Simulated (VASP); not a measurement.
Write the native input for VASP 6.6.1 that does the following.

```yaml
Task: single point
Functional: PBE
Dispersion: D3(BJ)
Potentials_or_basis: VASP PAW PBE potentials, release 64 (P, As)
Cutoff: 400 eV
k_mesh: 9 × 9 × 1
Occupations: gaussian, width 0.02 eV
Spin: no spin polarisation
Dipole_correction: yes
Further_INCAR_settings: ALGO = Normal; EDIFF = 1e-06; NBANDS = 12; NELMDL = -8
```

The structure of AsP lies in POSCAR:

```
AsP
1.0
    3.2570000000      0.0000000000      0.0000000000
   -1.6285000000      2.8206447401      0.0000000000
    0.0000000000      0.0000000000     28.0000000000
P As
1 1
Direct
    0.3333333333      0.6666666667      0.5303928571
    0.6666666667      0.3333333333      0.4696071429
```

These files were run (other wordings do the same):

INCAR

```
SYSTEM = AsP
PREC     = Accurate       ! precision mode
ENCUT    = 400            ! plane-wave cutoff, eV
EDIFF    = 1E-6           ! SCF threshold, eV
ISMEAR   = 0              ! smearing method
SIGMA    = 0.02           ! smearing width, eV
LREAL    = .False.        ! projectors in reciprocal space
LASPH    = .True.         ! aspherical terms in the spheres
NELM     = 120            ! most SCF steps
ALGO     = Normal         ! electronic algorithm
ISIF     = 2              ! what is computed and relaxed
LWAVE    = .False.        ! write WAVECAR
LCHARG   = .False.        ! write CHGCAR
LDIPOL   = .True.       
IDIPOL   = 3            
DIPOL    = 0.5 0.5 0.500
GGA      = PE             ! functional
IVDW     = 12             ! dispersion correction
NBANDS   = 12             ! bands
GGA_COMPAT= .False.      
NELMDL   = -8
```

KPOINTS

```
Automatic mesh
0
Gamma
  9 9 1
  0 0 0
```

Potentials or basis: VASP PAW PBE potentials, release 64 (P, As).

Command:

```sh
$ cat potpaw_PBE.64/P/POTCAR potpaw_PBE.64/As/POTCAR > POTCAR
$ mpirun -np 1 vasp_std > vasp.out
```

It gave:

```json
{
 "Largest force": "2.939 eV/Å",
 "Band gap on the k mesh": "zero (bands 5 and 6 overlap by 1.29 eV)",
 "Dispersion energy per atom": "-0.227 eV"
}
```

Wall time 100 s on 1 thread of Intel Xeon 8259CL, on a shared host, peak memory 0.31 GiB.
